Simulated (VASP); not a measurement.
# Mn (I-43m) in VASP: a series of runs, part 2 of 2

VASP 6.6.1. The steps go on from the part before.

### Step 4. Single point, RPBE, collinear spin

Contents of INCAR:

```
PREC     = Accurate       # precision mode
ENCUT    = 520            # plane-wave cutoff, eV
EDIFF    = 1E-6           # SCF threshold, eV
ISMEAR   = -1             # smearing method
SIGMA    = 0.05           # smearing width, eV
LREAL    = Auto         
LASPH    = True           # aspherical terms in the spheres
NELM     = 150            # most SCF steps
ALGO     = Normal         # electronic algorithm
ISIF     = 2              # what is computed and relaxed
LWAVE    = False          # write WAVECAR
LCHARG   = False          # write CHGCAR
ISPIN    = 2              # spin polarisation
MAGMOM   = -2.576 0.69 0.69 -0.225 -0.225 -0.225 -2.576 0.69 0.69 -0.225 -0.225 -0.225 -2.576 0.69 0.69 -0.225 -0.225 -0.225 3.161 -2.576 0.69 0.69 0.69 0.69 0.69 0.69 -0.225 -0.225 -0.225 # initial moments
LORBIT   = 11             # projections on sites
LMAXMIX  = 4              # l up to which the mixer works
GGA      = RP             # functional
NBANDS   = 212            # bands
LUSENCCL = False
```

Contents of KPOINTS:

```
regular mesh
0
Gamma
  4 4 4
```

Contents of POSCAR:

```
Mn
1.0
   -4.3543650132      4.3543650132      4.3543650132
    4.3543650132     -4.3543650132      4.3543650132
    4.3543650132      4.3543650132     -4.3543650132
Mn
29
Direct
    0.3637834551      0.0000000000      0.0000000000
    0.6117471007      0.3230076417      1.0000000000
    0.6117471007      1.0000000000      0.3230076417
    0.8047245983      0.6267932366      0.0000000000
    0.8047245983      1.0000000000      0.6267932366
    0.8220686383      0.1952754017      0.1952754017
    1.0000000000      0.3637834551      0.0000000000
    0.3230076417      0.6117471007      0.0000000000
    0.0000000000      0.6117471007      0.3230076417
    0.6267932366      0.8047245983      0.0000000000
    0.0000000000      0.8047245983      0.6267932366
    0.1952754017      0.8220686383      0.1952754017
    0.0000000000      0.0000000000      0.3637834551
    0.0000000000      0.3230076417      0.6117471007
    0.3230076417      0.0000000000      0.6117471007
    0.0000000000      0.6267932366      0.8047245983
    0.6267932366      0.0000000000      0.8047245983
    0.1952754017      0.1952754017      0.8220686383
    0.0000000000      0.0000000000      0.0000000000
    0.6362165449      0.6362165449      0.6362165449
    0.3882528993      0.3882528993      0.7112605410
    0.7112605410      0.3882528993      0.3882528993
    0.3882528993      0.7112605410      0.3882528993
    0.6769923583      0.6769923583      0.2887394590
    0.2887394590      0.6769923583      0.6769923583
    0.6769923583      0.2887394590      0.6769923583
    0.3732067634      0.3732067634      0.1779313617
    0.1779313617      0.3732067634      0.3732067634
    0.3732067634      0.1779313617      0.3732067634
```

Potentials or basis: VASP PAW PBE potentials, release 64 (Mn_pv).

Launch:

```bash
$ cat potpaw_PBE.64/Mn_pv/POTCAR > POTCAR
$ mpirun -np 1 vasp_std > vasp.out
```

OUTCAR:

```text
PREC = Accurate
   ENCUT = 520
   EDIFF = 1E-6
   ISMEAR = -1
   LREAL = Auto
   LASPH = True
   NELM = 150
   ISIF = 2
   ISPIN = 2
   LORBIT = 11
   GGA = RP

 ion  position               nearest neighbor table
   1  0.364  0.000  0.000-   2 2.53   3 2.53  25 2.53  12 2.65  16 2.65  18 2.65  11 2.65  27 2.65
                            29 2.65  19 2.74  17 2.84  10 2.84   6 2.84   8 2.84  22 2.84  15 2.84
   2  0.612  0.323  0.000-   4 2.27   6 2.45  17 2.45   1 2.53  24 2.58  21 2.58  15 2.59  22 2.59
                             9 2.59  26 2.59  18 2.63  27 2.63   7 2.84
   3  0.612  0.000  0.323-   5 2.27   6 2.45  10 2.45   1 2.53  26 2.58  23 2.58   8 2.59  24 2.59
                            22 2.59  14 2.59  12 2.63  29 2.63  13 2.84
   4  0.805  0.627  0.000-  10 2.19   2 2.27  12 2.41  16 2.41   9 2.45  26 2.45  24 2.63  21 2.63
                            20 2.65  13 2.65  19 2.71   7 2.84
   5  0.805  0.000  0.627-  17 2.19   3 2.27  11 2.41  18 2.41  14 2.45  24 2.45  23 2.63  26 2.63
                            20 2.65   7 2.65  19 2.71  13 2.84
   6  0.822  0.195  0.195-  28 2.19  22 2.27  10 2.41  17 2.41   2 2.45   3 2.45  14 2.63   9 2.63
                             7 2.65  13 2.65  19 2.71   1 2.84
   7  0.000  0.364  0.000-   8 2.53   9 2.53  26 2.53   6 2.65  17 2.65  18 2.65   5 2.65  27 2.65
                            28 2.65  19 2.74   4 2.84  12 2.84  16 2.84   2 2.84  23 2.84  14 2.84
   8  0.323  0.612  0.000-  10 2.27  12 2.45  16 2.45   7 2.53  24 2.58  21 2.58  14 2.59  23 2.59
                             3 2.59  25 2.59  18 2.63  27 2.63   1 2.84
   9  0.000  0.612  0.323-  11 2.27   4 2.45  12 2.45   7 2.53  25 2.58  22 2.58  23 2.59  24 2.59
[... 27 lines left out ...]
  23  0.388  0.711  0.388-  12 2.27  27 2.45  28 2.45  20 2.53  15 2.58   3 2.58  24 2.59  25 2.59
                             9 2.59   8 2.59  17 2.63   5 2.63   7 2.84
  24  0.677  0.677  0.289-  27 2.27  11 2.45   5 2.45  13 2.53   8 2.58   2 2.58   9 2.59  22 2.59
                            23 2.59   3 2.59  10 2.63   4 2.63  20 2.84
  25  0.289  0.677  0.677-  28 2.27  17 2.45  10 2.45   1 2.53   9 2.58  14 2.58   8 2.59  21 2.59
                            23 2.59  15 2.59  11 2.63  16 2.63  20 2.84
  26  0.677  0.289  0.677-  29 2.27  16 2.45   4 2.45   7 2.53   3 2.58  15 2.58  14 2.59  21 2.59
                            22 2.59   2 2.59  17 2.63   5 2.63  20 2.84
  27  0.373  0.373  0.178-  18 2.19  24 2.27  28 2.41  29 2.41  23 2.45  22 2.45   2 2.63   8 2.63
                             7 2.65   1 2.65  19 2.71  20 2.84
  28  0.178  0.373  0.373-   6 2.19  25 2.27  27 2.41  29 2.41  23 2.45  21 2.45   9 2.63  14 2.63
                             7 2.65  13 2.65  19 2.71  20 2.84
[... 3501 lines left out ...]
  FORCE on cell =-STRESS in cart. coord.  units (eV):
  Direction    XX          YY          ZZ          XY          YZ          ZX
  --------------------------------------------------------------------------------------
  -------------------------------------------------------------------------------------
  Total      -14.7363386    -14.7363386    -14.7363386     -0.0000000      0.0000000      0.0000000
  in kB      -71.4933565    -71.4933565    -71.4933565     -0.0000000      0.0000000      0.0000000
  external PRESSURE =     -71.4933565 kB  Pullay stress =       0.0000000 kB

 VOLUME and BASIS-vectors are now :
 -----------------------------------------------------------------------------
  energy-cutoff  :      520.00
  volume of cell :      330.24
      direct lattice vectors                 reciprocal lattice vectors
    -4.354365013  4.354365013  4.354365013     0.000000000  0.114827305  0.114827305
     4.354365013 -4.354365013  4.354365013     0.114827305  0.000000000  0.114827305
     4.354365013  4.354365013 -4.354365013     0.114827305  0.114827305  0.000000000

 POSITION                                       TOTAL-FORCE (eV/Angst)
 -----------------------------------------------------------------------------------
     -1.58405      1.58405      1.58405         0.133800     -0.133800     -0.133800
     -1.25728      1.25728      4.07026        -0.041703      0.041703     -0.330699
     -1.25728      4.07026      1.25728        -0.041703     -0.330699      0.041703
     -0.77478      0.77478      6.23335         0.059109     -0.059109      0.403307
     -0.77478      6.23335      0.77478         0.059109      0.403307     -0.059109
     -1.87899      3.57959      3.57959        -0.403307      0.059109      0.059109
[... 21 lines left out ...]
      2.47538      0.77478      0.77478        -0.403307     -0.059109     -0.059109
      0.77478      2.47538      0.77478        -0.059109     -0.403307     -0.059109
 -----------------------------------------------------------------------------------
    total drift:                               -0.000000     -0.000000      0.000000

  FREE ENERGIE OF THE ION-ELECTRON SYSTEM (eV)
  ---------------------------------------------------
  free  energy   TOTEN  =      -244.6299964033 eV

  energy  without entropy=     -244.3179456745  energy(sigma->0) =     -244.47397104

 total charge

# of ion       s       p       d       tot
------------------------------------------
    1        0.352   6.316   5.018  11.686
    2        0.404   6.378   5.100  11.882
    3        0.404   6.378   5.100  11.882
    4        0.431   6.408   5.158  11.997
    5        0.431   6.408   5.158  11.997
    6        0.431   6.408   5.158  11.997
[... 21 lines left out ...]
   28        0.431   6.408   5.158  11.997
   29        0.431   6.408   5.158  11.997
--------------------------------------------------
tot         11.773 184.987 148.154 344.913

 magnetization (x)

# of ion       s       p       d       tot
------------------------------------------
    1        0.000  -0.000   0.000   0.000
    2        0.000   0.000   0.000   0.000
    3        0.000   0.000   0.000   0.000
    4       -0.000  -0.000  -0.000  -0.000
    5       -0.000  -0.000  -0.000  -0.000
    6       -0.000  -0.000  -0.000  -0.000
[... 21 lines left out ...]
   28       -0.000  -0.000  -0.000  -0.000
   29       -0.000  -0.000  -0.000  -0.000
--------------------------------------------------
tot         -0.000  -0.000   0.002   0.002
```

stdout:

```text
Offloading initialized ...    1 GPUs detected
 POSCAR found type information on POSCAR Mn
 POSCAR found :  1 types and      29 ions
 scaLAPACK will be used selectively (only on CPU)
 -----------------------------------------------------------------------------
|                                                                             |
|                                                                             |
|     You enforced a specific xc type in the INCAR file but a different       |
|     I HOPE YOU KNOW WHAT YOU ARE DOING!                                     |
|                                                                             |
 -----------------------------------------------------------------------------

 LDA part: xc-table for (Slater+PW92), standard interpolation
 POSCAR, INCAR and KPOINTS ok, starting setup
 FFT: planning ... GRIDC
 FFT: planning ... GRID_SOFT
 FFT: planning ... GRID
 WAVECAR not read
 entering main loop
```

Run time: 21 min. Hardware: 1 × NVIDIA H100 80GB with 1 thread of AMD EPYC 7R13 (Zen 3), shared host; peak memory 2 GiB.

Results:

- Free energy: -244.6300 eV
- Pressure: -7.1 GPa
- Largest force: 0.412 eV/Å
- Net moment: 0.00 μB per cell
- Valence electrons inside the program's atomic spheres: Mn 11.69, 11.88, 12.00, 11.62 (each value once)

Forces in eV/Å, atoms in the order of the input:
```
Mn   0.134 -0.134 -0.134
Mn  -0.042  0.042 -0.331
Mn  -0.042 -0.331  0.042
Mn   0.059 -0.059  0.403
Mn   0.059  0.403 -0.059
Mn  -0.403  0.059  0.059
Mn  -0.134  0.134 -0.134
Mn   0.042 -0.042 -0.331
Mn  -0.331 -0.042  0.042
Mn  -0.059  0.059  0.403
Mn   0.403  0.059 -0.059
Mn   0.059 -0.403  0.059
Mn  -0.134 -0.134  0.134
Mn  -0.331  0.042 -0.042
Mn   0.042 -0.331 -0.042
Mn   0.403 -0.059  0.059
Mn  -0.059  0.403  0.059
Mn   0.059  0.059 -0.403
Mn   0.000  0.000  0.000
Mn   0.134  0.134  0.134
Mn  -0.042 -0.042  0.331
Mn   0.331 -0.042 -0.042
Mn  -0.042  0.331 -0.042
Mn   0.042  0.042  0.331
Mn   0.331  0.042  0.042
Mn   0.042  0.331  0.042
Mn  -0.059 -0.059 -0.403
Mn  -0.403 -0.059 -0.059
Mn  -0.059 -0.403 -0.059
```

Caveat: the cell stands under tension; the moments typed at the start vanished in this run; the PAW data sets were made with another functional, which shifts forces and pressure a little.
